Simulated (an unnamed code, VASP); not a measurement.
**Two plane-wave programs on Ge**

```
CELL_PARAMETERS angstrom
6.20551 0.00000 0.00000
-3.10276 5.37413 0.00000
0.00000 0.00000 3.65966
ATOMIC_POSITIONS crystal
Ge 0.62265 0.62265 0.16667
Ge 0.37735 0.00000 0.50000
Ge 0.00000 0.37735 0.83333
Ge 0.00000 0.62265 0.33333
Ge 0.37735 0.37735 0.66667
Ge 0.62265 0.00000 0.00000
```

Alike in both runs: task relaxation of cell and atoms; functional PBE; k mesh 3 × 3 × 6; occupations gaussian, width 0.1 eV; no spin polarisation.

|  | VASP | unnamed code |
| --- | --- | --- |
| version | VASP 6.6.1 | unnamed code |
| potentials or method | VASP PAW PBE potentials, release 64 (Ge_d), cutoff 600 eV | scalar-relativistic, plane waves, PAW |
| valence electrons in the cell | 84 | 84 |

|  | VASP | unnamed code | unnamed code less VASP |
| --- | --- | --- | --- |
| gap on the k mesh at the Fermi level, each at its own relaxed structure (eV) | none | none | - |
| relaxed volume (Å³/atom) | 23.55 | 23.52 | -0.031 |
| relaxed length of the cell vector where the two differ most in proportion (Å) | 6.411 | 6.407 | -0.0035 |

A gap of «none» marks a metal or a gap that the smearing closes.

The k mesh is coarse, so the values compare programs but aren't converged. Noted on VASP's run: the volume moved by over 15 %.

Run times:

|  | VASP | unnamed code |
| --- | --- | --- |
| wall time | not given | 35 s |
| run on | 1 core | 1 thread |
| processor | Intel Xeon 6975P-C (Granite Rapids) | Arm Neoverse V2 |
| launch command | `mpirun -np 1 vasp_std > vasp.out` | `dft run input.yaml --threads 1 --pin off --max-ram 2560MiB --backend cpu --events-out ev --progress --plain --runs-dir out` |

Each run was timed once on a shared host, so it is rough. The unnamed code's time covers its whole relaxation, of 5 steps. The unnamed code was a development build. These times show the scale of the cost.
